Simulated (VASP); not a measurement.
# Sb in VASP: a series of runs

Sb is run at these levels: PBE, LDA, r2SCAN, PBE+D3(BJ); tasks: single point.

Everything below comes from runs of VASP 6.6.1. Logs are shortened: lines on timing, memory, paths and dates and some standing lists are left out, and cuts for length are marked.

## (1) The cell of the first run

The cell holds a slab with vacuum, 2 atoms: a = 4.068 Å, b = 4.068 Å, c = 23.300 Å, α = 90.00°, β = 90.00°, γ = 120.00°.

## (2) Single point, PBE

INCAR reads:

```
PREC     = Accurate       # precision mode
ENCUT    = 400            # plane-wave cutoff, eV
EDIFF    = 1E-6           # SCF threshold, eV
ISMEAR   = 0              # smearing method
SIGMA    = 0.02           # smearing width, eV
LREAL    = F              # projectors in reciprocal space
LASPH    = T              # aspherical terms in the spheres
NELM     = 120            # most SCF steps
ALGO     = Normal         # electronic algorithm
ISIF     = 2              # what is computed and relaxed
LWAVE    = F              # write WAVECAR
LCHARG   = F              # write CHGCAR
LDIPOL   = T            
IDIPOL   = 3            
DIPOL    = 0.5 0.5 0.500
GGA      = PE             # functional
NBANDS   = 12             # bands
GGA_COMPAT= F            
NELMDL   = -8
```

KPOINTS reads:

```
Automatic mesh
0
Gamma
  9 9 1
```

POSCAR reads:

```
Sb
1.0
    4.0683412780      0.0000000000      0.0000000000
   -2.0341706390      3.5232868980      0.0000000000
    0.0000000000      0.0000000000     23.3001144660
Sb
2
Direct
    0.3333333333      0.6666666667      0.5354087795
    0.0000000000      0.0000000000      0.4645912205
```

Potentials or basis: VASP PAW PBE potentials, release 64 (Sb).

Command:

```bash
> cat potpaw_PBE.64/Sb/POTCAR > POTCAR
> mpirun -np 1 vasp_std > vasp.out
```

OUTCAR:

```text
PREC = Accurate
   ENCUT = 400
   EDIFF = 1E-6
   ISMEAR = 0
   LREAL = F
   LASPH = T
   NELM = 120
   ISIF = 2
   GGA = PE
   NELMDL = -8

 ion  position               nearest neighbor table
   1  0.333  0.667  0.535-   2 2.87   2 2.87   2 2.87
   2  0.000  0.000  0.465-   1 2.87   1 2.87   1 2.87

  LATTYP: Found a hexagonal cell.
 ALAT       =     4.0683412780
 C/A-ratio  =     5.7271779514

  Lattice vectors:

 A1 = (   4.0683412780,   0.0000000000,   0.0000000000)
 A2 = (  -2.0341706390,   3.5232868980,   0.0000000000)
 A3 = (   0.0000000000,   0.0000000000,  23.3001144660)

Analysis of symmetry for initial positions (statically):
=====================================================================
 Subroutine PRICEL returns:
 Original cell was already a primitive cell.

 Routine SETGRP: Setting up the symmetry group for a
 hexagonal supercell.

 Subroutine GETGRP returns: Found 12 space group operations
 (whereof  6 operations were pure point group operations)
 out of a pool of 24 trial point group operations.

The static configuration has the point symmetry C_3v.
 The point group associated with its full space group is D_3d.

Analysis of symmetry for dynamics (positions and initial velocities):
=====================================================================
 Subroutine PRICEL returns:
 Original cell was already a primitive cell.

 Routine SETGRP: Setting up the symmetry group for a
 hexagonal supercell.

 Subroutine GETGRP returns: Found 12 space group operations
 (whereof  6 operations were pure point group operations)
 out of a pool of 24 trial point group operations.

The dynamic configuration has the point symmetry C_3v.
 The point group associated with its full space group is D_3d.

 Subroutine INISYM returns: Found 12 space group operations
 (whereof  6 operations are pure point group operations),
 and found     1 'primitive' translations

----------------------------------------------------------------------------------------

                                     Primitive cell

  volume of cell :     333.9823

  direct lattice vectors                    reciprocal lattice vectors
     4.068341278  0.000000000  0.000000000     0.245800421  0.141912939  0.000000000
    -2.034170639  3.523286898  0.000000000     0.000000000  0.283825879  0.000000000
     0.000000000  0.000000000 23.300114466     0.000000000  0.000000000  0.042918244

  length of vectors
     4.068341278  4.068341278 23.300114466     0.283825879  0.283825879  0.042918244

  position of ions in fractional coordinates (direct lattice)
     0.333333333  0.666666667  0.535408780
     0.000000000  0.000000000  0.464591220

  ion indices of the primitive-cell ions
   primitive index   ion index
                 1           1
                 2           2

----------------------------------------------------------------------------------------

 KPOINTS: Automatic mesh

Automatic generation of k-mesh.
 Grid dimensions read from file:
 generate k-points for:    9    9    1

 Generating k-lattice:

  Cartesian coordinates                     Fractional coordinates (reciprocal lattice)
     0.027311158  0.015768104  0.000000000     0.111111111  0.000000000  0.000000000
     0.000000000  0.031536209  0.000000000     0.000000000  0.111111111  0.000000000
     0.000000000  0.000000000  0.042918244     0.000000000  0.000000000  1.000000000

  Length of vectors
     0.031536209  0.031536209  0.042918244

  Shift w.r.t. Gamma in fractional coordinates (k-lattice)
     0.000000000  0.000000000  0.000000000

 Subroutine IBZKPT returns following result:
 ===========================================

 Found     12 irreducible k-points:

 Following reciprocal coordinates:
            Coordinates               Weight
  0.000000  0.000000  0.000000      1.000000
  0.111111 -0.000000  0.000000      6.000000
  0.222222  0.000000  0.000000      6.000000
  0.333333 -0.000000  0.000000      6.000000
  0.444444  0.000000  0.000000      6.000000
  0.111111  0.111111  0.000000      6.000000
  0.222222  0.111111  0.000000     12.000000
  0.333333  0.111111  0.000000     12.000000
  0.444444  0.111111  0.000000      6.000000
  0.222222  0.222222  0.000000      6.000000
  0.333333  0.222222  0.000000     12.000000
  0.333333  0.333333  0.000000      2.000000
   k-points           NKPTS =     12   k-points in BZ     NKDIM =     12   number of bands    NBANDS=     12
   number of dos      NEDOS =    301   number of ions     NIONS =      2
   total plane-waves  NPLWV = 125440
   dimension x,y,z NGX =    28 NGY =   28 NGZ =  160
   dimension x,y,z NGXF=    56 NGYF=   56 NGZF=  320
   ions per type =               2
   NGX,Y,Z   is equivalent  to a cutoff of  11.44, 11.44, 11.42 a.u.
   NGXF,Y,Z  is equivalent  to a cutoff of  22.88, 22.88, 22.83 a.u.
 SYSTEM =  unknown system
   PREC   = accura    normal or accurate (medium, high low for compatibility)
   ISTART =      0    job   : 0-new  1-cont  2-samecut
   ICHARG =      2    charge: 1-file 2-atom 10-const
   ISPIN  =      1    spin polarized calculation?
   LNONCOLLINEAR =      F non collinear calculations
   LSORBIT =      F    spin-orbit coupling
   LASPH  =      T    aspherical Exc in radial PAW
   ENCUT  =  400.0 eV  29.40 Ry    5.42 a.u.   6.63  6.63 38.00*2*pi/ulx,y,z
   NELM   =    120;   NELMIN=  2; NELMDL= -8     # of ELM steps
   EDIFF  = 0.1E-05   stopping-criterion for ELM
   LREAL  =      F    real-space projection
   EDIFFG = 0.1E-04   stopping-criterion for IOM
   NSW    =      0    number of steps for IOM
   IBRION =     -1    ionic relax: 0-MD 1-quasi-New 2-CG
   NFREE  =      0    steps in history (QN), initial steepest desc. (CG)
   ISIF   =      2    stress and relaxation
   ISYM   =      2    0-nonsym 1-usesym 2-fastsym
   POTIM  = 0.5000    time-step for ionic-motion
   TEBEG  =    0.0;   TEEND  =   0.0 temperature during run
   PSTRESS=    0.0 pullay stress
   NELECT =      10.0000    total number of electrons
   NUPDOWN=      -1.0000    fix difference up-down
   EMIN   =  10.00;   EMAX   =-10.00  energy-range for DOS
   EFERMI =   0.00;   METHOD = LEGACY
   ISMEAR =     0;   SIGMA  =   0.02  broadening in eV -4-tet -1-fermi 0-gaus
   EFERMI_NEDOS =   21; number of points for ismear=-14 and -15
   IALGO  =     38    algorithm
   IMIX   =      4    mixing-type and parameters
     AMIX     =   0.40;   BMIX     =  1.00
     AMIX_MAG =   1.60;   BMIX_MAG =  1.00
  volume/ion in A,a.u.               =     166.99      1126.91
  Fermi-wavevector in a.u.,A,eV,Ry     =   0.508355  0.960651  3.516082  0.258425
  Thomas-Fermi vector in A             =   1.520328
   LORBIT       =      0    0 simple, 1 ext, 2 COOP (PROOUT), +10 PAW based schemes
   GGA     = PE    functional components
   LHFCALC =     F    Hartree Fock is set to
   AEXX    =    0.0000 exact exchange contribution
   IVDW    =     0    specifies the selected vdW correction
   LEPSILON=     F    determine dielectric tensor
   LRPA    =     F    only Hartree local field effects (RPA)
 non-spin polarized calculation
 Gauss-broadening in eV      SIGMA  =   0.02
  energy-cutoff  :      400.00
  volume of cell :      333.98
 maximum number of plane-waves:      6123
 NGX is ok and might be reduce to    28

 dipolmoment           0.000000      0.000000      0.000000 electrons x Angstroem

 number of electron      10.0000000 magnetization

 dipolmoment           0.000000      0.000000     -0.000000 electrons x Angstroem

 Free energy of the ion-electron system (eV)
  ---------------------------------------------------
  ext. energy  EPLUGINS =         0.00000000
  ---------------------------------------------------
  free energy    TOTEN  =        -8.09850079 eV

  energy without entropy =       -8.09850079  energy(sigma->0) =       -8.09850079

 E-fermi :  -2.5436     XC(G=0):  -2.3417

 val. band max:       -2.6726305961   @ k =   0.0000   0.0000   0.0000
 cond. band min:      -1.4857007112   @ k =   0.3333  -0.0000   0.0000
 fundamental gap:      1.1869298849
 Fermi energy:        -2.5435670324

 k-point     1 :       0.0000    0.0000    0.0000
  band No.  band energies     occupation
      1     -14.1695      2.00000
      2      -9.1005      2.00000
      3      -3.4388      2.00000
      4      -2.6726      2.00000
      5      -2.6726      2.00000
      6      -1.0356      0.00000
      7       0.1260      0.00000
      8       0.1260      0.00000
      9       1.5136      0.00000
     10       1.7675      0.00000
     11       2.3565      0.00000
     12       2.7442      0.00000

 k-point     2 :       0.1111   -0.0000    0.0000
  band No.  band energies     occupation
      1     -14.0341      2.00000
      2      -9.0882      2.00000
      3      -3.8075      2.00000
      4      -3.3764      2.00000
      5      -2.9707      2.00000
      6      -0.5866      0.00000
      7       0.2113      0.00000
      8       0.4018      0.00000
      9       1.7013      0.00000
     10       1.9172      0.00000
     11       2.4993      0.00000
     12       2.8976      0.00000

 k-point     3 :       0.2222    0.0000    0.0000
  band No.  band energies     occupation
      1     -13.6360      2.00000
      2      -9.1663      2.00000
      3      -5.1806      2.00000
      4      -3.5300      2.00000
      5      -3.3044      2.00000
      6      -1.2634      0.00000
      7       0.7819      0.00000
      8       0.8187      0.00000
      9       2.0154      0.00000
     10       2.3685      0.00000
     11       2.9070      0.00000
     12       3.2817      0.00000

 k-point     4 :       0.3333   -0.0000    0.0000
  band No.  band energies     occupation
      1     -13.0118      2.00000
      2      -9.6364      2.00000
      3      -5.8469      2.00000
      4      -4.0025      2.00000
      5      -3.6057      2.00000
      6      -1.4857      0.00000
      7       0.3301      0.00000
      8       0.8899      0.00000
      9       2.6056      0.00000
     10       2.7303      0.00000
     11       3.3961      0.00000
     12       3.8817      0.00000

 k-point     5 :       0.4444    0.0000    0.0000
  band No.  band energies     occupation
      1     -12.3250      2.00000
      2     -10.3897      2.00000
      3      -5.8112      2.00000
      4      -4.2594      2.00000
      5      -4.1622      2.00000
      6      -1.1870      0.00000
      7      -0.2405      0.00000
      8       0.8629      0.00000
      9       2.3561      0.00000
     10       3.6185      0.00000
     11       4.1636      0.00000
     12       4.5749      0.00000
[... 48 lines left out ...]
      1     -12.0693      2.00000
      2     -10.6055      2.00000
      3      -5.8098      2.00000
      4      -4.7017      2.00000
      5      -4.2600      2.00000
      6      -0.5067      0.00000
      7      -0.3582      0.00000
      8       0.5928      0.00000
      9       2.4577      0.00000
     10       4.3104      0.00000
     11       4.3799      0.00000
     12       4.7267      0.00000

 k-point    10 :       0.2222    0.2222    0.0000
  band No.  band energies     occupation
      1     -12.6448      2.00000
      2      -9.9135      2.00000
      3      -5.4928      2.00000
      4      -5.4854      2.00000
      5      -3.5991      2.00000
      6      -0.4691      0.00000
      7      -0.2815      0.00000
      8       1.1913      0.00000
      9       3.0763      0.00000
     10       3.1578      0.00000
     11       3.7284      0.00000
     12       4.1449      0.00000

 k-point    11 :       0.3333    0.2222    0.0000
  band No.  band energies     occupation
      1     -11.9398      2.00000
      2     -10.6209      2.00000
      3      -6.0587      2.00000
      4      -5.0507      2.00000
      5      -4.1335      2.00000
      6      -0.9665      0.00000
      7       0.3043      0.00000
      8       0.9394      0.00000
      9       3.2614      0.00000
     10       4.0875      0.00000
     11       4.2508      0.00000
     12       4.7123      0.00000

 k-point    12 :       0.3333    0.3333    0.0000
  band No.  band energies     occupation
      1     -11.2593      2.00000
      2     -11.2593      2.00000
      3      -6.3579      2.00000
      4      -4.5857      2.00000
      5      -4.5857      2.00000
      6      -1.3175      0.00000
      7       0.8482      0.00000
      8       0.8482      0.00000
      9       3.8545      0.00000
     10       4.6490      0.00000
     11       4.6490      0.00000
     12       5.1067      0.00000

------------------------ aborting loop because EDIFF is reached ----------------------------------------

 vacuum level on the upper side and lower side of the slab       (xc-potential included)        -0.007        -0.007

  FORCE on cell =-STRESS in cart. coord.  units (eV):
  Direction    XX          YY          ZZ          XY          YZ          ZX
  --------------------------------------------------------------------------------------
  -------------------------------------------------------------------------------------
  Total        0.5393718      0.5393718      0.1889160      0.0000000      0.0000000      0.0000000
  in kB        2.5874706      2.5874706      0.9062664      0.0000000      0.0000000      0.0000000
  external PRESSURE =       2.0270692 kB  Pullay stress =       0.0000000 kB

 VOLUME and BASIS-vectors are now :
 -----------------------------------------------------------------------------
  energy-cutoff  :      400.00
  volume of cell :      333.98
      direct lattice vectors                 reciprocal lattice vectors
     4.068341278  0.000000000  0.000000000     0.245800421  0.141912939  0.000000000
    -2.034170639  3.523286898  0.000000000     0.000000000  0.283825879  0.000000000
     0.000000000  0.000000000 23.300114466     0.000000000  0.000000000  0.042918244

 POSITION                                       TOTAL-FORCE (eV/Angst)
 -----------------------------------------------------------------------------------
     -0.00000      2.34886     12.47509         0.000000      0.000000      0.117548
      0.00000      0.00000     10.82503        -0.000000     -0.000000     -0.117548
 -----------------------------------------------------------------------------------
    total drift:                                0.000000      0.000000     -0.000005

  FREE ENERGIE OF THE ION-ELECTRON SYSTEM (eV)
  ---------------------------------------------------
  free  energy   TOTEN  =        -8.0985007853 eV

  energy  without entropy=       -8.0985007853  energy(sigma->0) =       -8.09850079

 vacuum level on the upper side and lower side of the slab         2.041         2.041
```

It took 52 s on 1 thread of Intel Xeon 8481C, shared host; peak memory 0.33 GiB.

Results:

| Item | Value |
| --- | --- |
| Free energy | -8.0985 eV |
| Largest force | 0.118 eV/Å |
| Band gap on the k mesh | 1.19 eV (least direct gap 1.64 eV) |

Forces on the atoms (eV/Å):
```
Sb   0.000  0.000  0.118
Sb   0.000  0.000 -0.118
```

Caveat: spin-orbit coupling is left out, which moves the levels of the heavy elements.

## (3) Single point, LDA

This run uses another cell than the first one.

INCAR reads:

```
SYSTEM = Sb
PREC = Accurate
ENCUT = 400
EDIFF = 1E-6
ISMEAR = 0
SIGMA = 0.02
LREAL = .False.
LASPH = .True.
NELM = 120
ALGO = Normal
ISIF = 2
LWAVE = .False.
LCHARG = .False.
LDIPOL = .True.
IDIPOL = 3
DIPOL = 0.5 0.5 0.500
NBANDS = 12
GGA_COMPAT = .False.
NELMDL = -8
```

KPOINTS reads:

```
regular mesh
0
Gamma
  9 9 1
  0 0 0
```

POSCAR reads:

```
Sb
1.0
    4.1233666810      0.0000000000      0.0000000000
   -2.0616833400      3.5709402950      0.0000000000
    0.0000000000      0.0000000000     23.2664001010
Sb
2
Direct
    0.3333333333      0.6666666667      0.5350978244
    0.0000000000      0.0000000000      0.4649021756
```

Potentials or basis: VASP PAW LDA potentials, release 64 (Sb).

Command:

```bash
> cat potpaw_LDA.64/Sb/POTCAR > POTCAR
> mpirun -np 1 vasp_std > vasp.out
```

It took 60 s on 1 thread of Intel Xeon 8481C, shared host; peak memory 0.25 GiB.

Results (log left out):

```yaml
Free_energy: -9.0924 eV
Largest_force: 0.332 eV/Å
Band_gap_on_the_k_mesh: 1.26 eV (least direct gap 1.46 eV)
```

Forces in eV/Å, atoms in the order of the input:
```
Sb   0.000  0.000 -0.332
Sb   0.000  0.000  0.332
```

Levels at points of the mesh, in eV from the valence-band top:
```csv
k point,band 3,band 4,band 5,band 6,band 7,band 8
"(0.00, 0.00, 0.00)",-0.53,0.00,0.00,1.46,2.78,2.78
```

Caveat: spin-orbit coupling is left out, which moves the levels of the heavy elements.

## (4) Single point, r2SCAN

This run uses another cell than the first one.

POSCAR is that of step 3.

INCAR.step1 reads:

```
PREC = Accurate
ENCUT = 440
ISMEAR = 0
SIGMA = 0.02
LREAL = False
LASPH = True
NELM = 120
LDIPOL = True
IDIPOL = 3
DIPOL = 0.5 0.5 0.500
NBANDS = 12
GGA = PE
ALGO = Normal
EDIFF = 1E-5
LWAVE = True
LCHARG = False
GGA_COMPAT = False
NELMDL = -8
```

INCAR.step2 reads:

```
PREC = Accurate
ENCUT = 440
EDIFF = 1E-6
ISMEAR = 0
SIGMA = 0.02
LREAL = False
LASPH = True
NELM = 120
ALGO = Normal
ISIF = 2
LWAVE = False
LCHARG = True
LDIPOL = True
IDIPOL = 3
DIPOL = 0.5 0.5 0.500
METAGGA = R2SCAN
LMIXTAU = True
LELF = True
LVHAR = True
LVACPOTAV = True
NBANDS = 12
ISTART = 1
GGA_COMPAT = False
```

KPOINTS reads:

```
regular mesh
0
Gamma
  9 9 1
```

Potentials or basis: VASP PAW PBE potentials, release 64 (Sb).

Command:

```bash
> cat potpaw_PBE.64/Sb/POTCAR > POTCAR
> cp INCAR.step1 INCAR
> mpirun -np 1 vasp_std > vasp.out
> cp INCAR.step2 INCAR
> mpirun -np 1 vasp_std > vasp.out
```

Run time: 3.7 min. Hardware: 1 thread of Intel Xeon (Emerald Rapids), shared host; peak memory 0.39 GiB.

The run converged. Its results:

- Free energy: -51.2234 eV
- Largest force: 0.164 eV/Å
- Band gap on the k mesh: 1.57 eV (least direct gap 1.95 eV)

Forces in eV/Å, atoms in the order of the input:
```
Sb   0.000  0.000 -0.164
Sb   0.000  0.000  0.164
```

Levels at points of the mesh, in eV from the valence-band top:
| k point | band 1 | band 2 | band 3 | band 4 | band 5 | band 6 | band 7 | band 8 | band 9 | band 10 |
| --- | --- | --- | --- | --- | --- | --- | --- | --- | --- | --- |
| (0.00, 0.00, 0.00) | -11.69 | -6.37 | -0.51 | 0.00 | 0.00 | 1.95 | 3.00 | 3.00 | 4.99 | 5.11 |

Caveat: the PAW data sets were made with another functional, which shifts forces and pressure a little; spin-orbit coupling is left out, which moves the levels of the heavy elements.

## (5) Single point, PBE+D3(BJ)

This run uses another cell than the first one.

INCAR reads:

```
PREC = Accurate
ENCUT = 400
EDIFF = 1E-6
ISMEAR = 0
SIGMA = 0.02
LREAL = False
LASPH = True
NELM = 120
ALGO = Normal
ISIF = 2
LWAVE = False
LCHARG = False
LDIPOL = True
IDIPOL = 3
DIPOL = 0.5 0.5 0.430
GGA = PE
IVDW = 12
NBANDS = 12
GGA_COMPAT = False
NELMDL = -8
```

KPOINTS is that of step 4.

POSCAR reads:

```
Sb
1.0
    4.0683412777     -0.0000000003      0.0000000000
   -2.0341706386      3.5232868979      0.0000000000
    0.0000000000      0.0000000000     27.0664001007
Sb
2
Direct
    0.3333333333      0.6666666667      0.4602839174
    0.0000000000      0.0000000000      0.3993206113
```

Command:

```bash
> cat potpaw_PBE.64/Sb/POTCAR > POTCAR
> mpirun -np 1 vasp_std > vasp.out
```

It took 74 s on 1 thread of Intel Xeon 8481C, shared host; peak memory 0.33 GiB.

It converged, with:

| Quantity | Value |
| --- | --- |
| Free energy | -8.5717 eV |
| Largest force | 0.088 eV/Å |
| Band gap on the k mesh | 1.19 eV (least direct gap 1.64 eV) |
| Dispersion energy per atom | -0.237 eV |

Forces on the atoms (eV/Å):
```
Sb   0.000  0.000  0.088
Sb   0.000  0.000 -0.088
```

Levels at points of the mesh, in eV from the valence-band top:
| k point | band 3 | band 4 | band 5 | band 6 | band 7 | band 8 |
| --- | --- | --- | --- | --- | --- | --- |
| (0.00, 0.00, 0.00) | -0.77 | 0.00 | 0.00 | 1.64 | 2.80 | 2.80 |

Caveat: spin-orbit coupling is left out, which moves the levels of the heavy elements.

(Part 1 of 2 ends here.)
